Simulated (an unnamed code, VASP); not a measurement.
## Ta: VASP beside the unnamed code

File INCAR:

```
SYSTEM = Ta
PREC     = Accurate       ! precision mode
ENCUT    = 520            ! plane-wave cutoff, eV
EDIFF    = 1E-7           ! SCF threshold, eV
ISMEAR   = 1              ! smearing method
SIGMA    = 0.03           ! smearing width, eV
LREAL    = .FALSE.        ! projectors in reciprocal space
LASPH    = .TRUE.         ! aspherical terms in the spheres
NELM     = 100            ! most SCF steps
ALGO     = Normal         ! electronic algorithm
ISIF     = 2              ! what is computed and relaxed
LWAVE    = .FALSE.        ! write WAVECAR
LCHARG   = .FALSE.        ! write CHGCAR
NBANDS   = 12             ! bands
```

File KPOINTS:

```
regular mesh
0
G
  14 14 14
  0 0 0
```

POSCAR

```
Ta
1.0
   -1.6276710318      1.6276710318      1.6276710318
    1.6276710318     -1.6276710318      1.6276710318
    1.6276710318      1.6276710318     -1.6276710318
Ta
1
Direct
    0.0000000000      0.0000000000      0.0000000000
```

Input for the unnamed code:

```yaml
crystal:
  lattice:
    - [-1.6276710318, 1.6276710318, 1.6276710318]
    - [1.6276710318, -1.6276710318, 1.6276710318]
    - [1.6276710318, 1.6276710318, -1.6276710318]
  atoms:
    - { symbol: Ta, position: [0.0, 0.0, 0.0] }
hamiltonian:
  xc: lda
  pseudopotentials:
    kind: paw
    paw:
      Ta: "pseudopotentials/Ta.paw"
basis:
  ecutwfc: 420
  fft_grid_basis: typed
kpoints:
  mp_grid: { grid: [14, 14, 14], shift: [0, 0, 0] }
magnetization:
  spin_polarized: false
scf:
  occupations: { method: cold, width: 0.03 }
  lower_state_search: "off"
output:
  stress: true
```

Alike in both runs: task single point; functional LDA; k mesh 14 × 14 × 14; no spin polarisation.

|  | VASP | unnamed code |
| --- | --- | --- |
| version | VASP 6.6.1 | unnamed code |
| potentials or method | VASP PAW LDA potentials, release 64 (Ta_pv), cutoff 520 eV | plane waves (420 eV) with PAW, scalar-relativistic |
| occupations | methfessel-paxton of order 1, width 0.03 eV | cold, width 0.03 eV |
| valence electrons in the cell | 11 | 13 |

The unnamed code gave:

```
pressure (GPa) : -0.1
```

Question: What did VASP give for the same quantities?

Answer: Pressure (GPa): 0.8.

LDA's correlation is that of Perdew and Zunger in VASP and of Perdew and Wang (1992) in the unnamed code. VASP's potentials hold 11 valence electrons a cell and the unnamed code's 13, so a difference there can come from the potentials and not from the codes.

Neither program's run includes spin-orbit coupling.

Run times:

- unnamed code: 1.3 s of wall time on 2 threads of an Arm Neoverse V1, started by `dft run input.yaml --threads 2 --pin off --max-ram 5120MiB --backend cpu --events-out ev --progress --plain --runs-dir out`.

Each time is that of a single run on a host shared with other jobs, which can slow it. A time includes anything else that the run computed. The unnamed code was a development build. These times show the scale of the cost.
